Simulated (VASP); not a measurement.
Runs of VASP 6.6.1 on TiCo. The structure is that of space group Pm-3m (No. 221), or close to it. The cells are those of the table. 

| cell | gap on the mesh (eV) | pressure (GPa) | moment (μB) |
| --- | --- | --- | --- |
| a = 3.083 Å, 2 atoms | none | (b) | 0.88 |
| a = 3.155 Å, 2 atoms | none | -19.5 | 0.88 |
| a = 2.883 Å, 2 atoms | none | 20.5 | (a) |
| a = 2.986 Å, 2 atoms | none | -0.6 | 0.88 |
| a = 3.035 Å, 2 atoms | none | -7.8 | 0.88 |
| a = 2.935 Å, 2 atoms | none | 8.9 | 0.85 |

Alike in all rows: task single point; level PBE; potentials or basis VASP PAW PBE potentials, release 64 (Ti_sv, Co); spin collinear, ferrimagnetic start; k mesh 13 × 13 × 13; cutoff (eV) 520; smearing fermi-dirac 0.03 eV.

Task: Estimate the missing entries.

Result: (a) 0.72; (b) -13.3.

Caveats: the cell stands under tension (at least some runs); the cell stands under pressure (at least some runs).

A gap of «none» marks levels without a gap at the run's occupations.

Time and hardware: 6 timed runs behind this (PBE single point; inputs of 2 atoms) needed 61 to 78 s of wall time each (median 67 s), on one MPI rank of Intel Xeon 8481C. Launch command: `mpirun -np 1 vasp_std > vasp.out`. The hosts were shared, so the times are rough.
